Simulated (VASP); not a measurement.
Set up this calculation in VASP 6.6.1, as the native input.

```
Task                   : relaxation of cell and atoms
Functional             : PBE
Potentials or basis    : VASP PAW PBE potentials, release 64 (Y_sv)
Cutoff                 : 600 eV
k mesh                 : 6 × 6 × 6
Occupations            : gaussian, width 0.1 eV
Spin                   : no spin polarisation
Dipole correction      : no
Further INCAR settings : ALGO = Normal; EDIFF = 1e-06; IBRION = 2; EDIFFG = -0.04; NSW = 90; ISIF = 3
```

The structure of Y lies in POSCAR:

```
Y
1.0
    3.4475328326      0.0000000000      0.0000000000
   -1.7237664163      2.9856510134      0.0000000000
    0.0000000000      0.0000000000      3.2023509606
Y
1
Direct
    0.0000000000      0.0000000000      0.0000000000
```

The cell was generated, and may not be a known phase.

One way to write it, as run:

INCAR

```
SYSTEM = Y
PREC = Accurate
ENCUT = 600
EDIFF = 1E-6
ISMEAR = 0
SIGMA = 0.1
LREAL = .False.
LASPH = .True.
NELM = 60
ALGO = Normal
ISIF = 3
LWAVE = .False.
LCHARG = .False.
GGA = PE
IBRION = 2
NSW = 90
EDIFFG = -0.04
```

KPOINTS

```
Automatic mesh
0
Gamma
  6 6 6
  0 0 0
```

Potentials or basis: VASP PAW PBE potentials, release 64 (Y_sv).

Launch:

```console
$ cat potpaw_PBE.64/Y_sv/POTCAR > POTCAR
$ mpirun -np 1 vasp_std > vasp.out
```

Results of the run:

| Quantity | Value |
| --- | --- |
| Relaxed volume | 33.32 Å³/atom |
| Relaxed cell | a = 3.446 Å, b = 3.446 Å, c = 3.239 Å, α = 90.00°, β = 90.00°, γ = 120.00° |
| Space group after relaxing (to 0.1 Å) | P6/mmm (No. 191) |
| Energy gained by relaxing | 1.5 meV/atom |
| Ionic steps | 2 |
| Pressure after relaxing | 0.0 GPa |
| Band gap on the k mesh | zero (an odd number of electrons rules out a gap without spin polarisation) |

It took 9.9 s on 1 thread of Intel(R) Xeon(R) 6975P-C (Granite Rapids), on a shared host, peak memory 0.17 GiB.
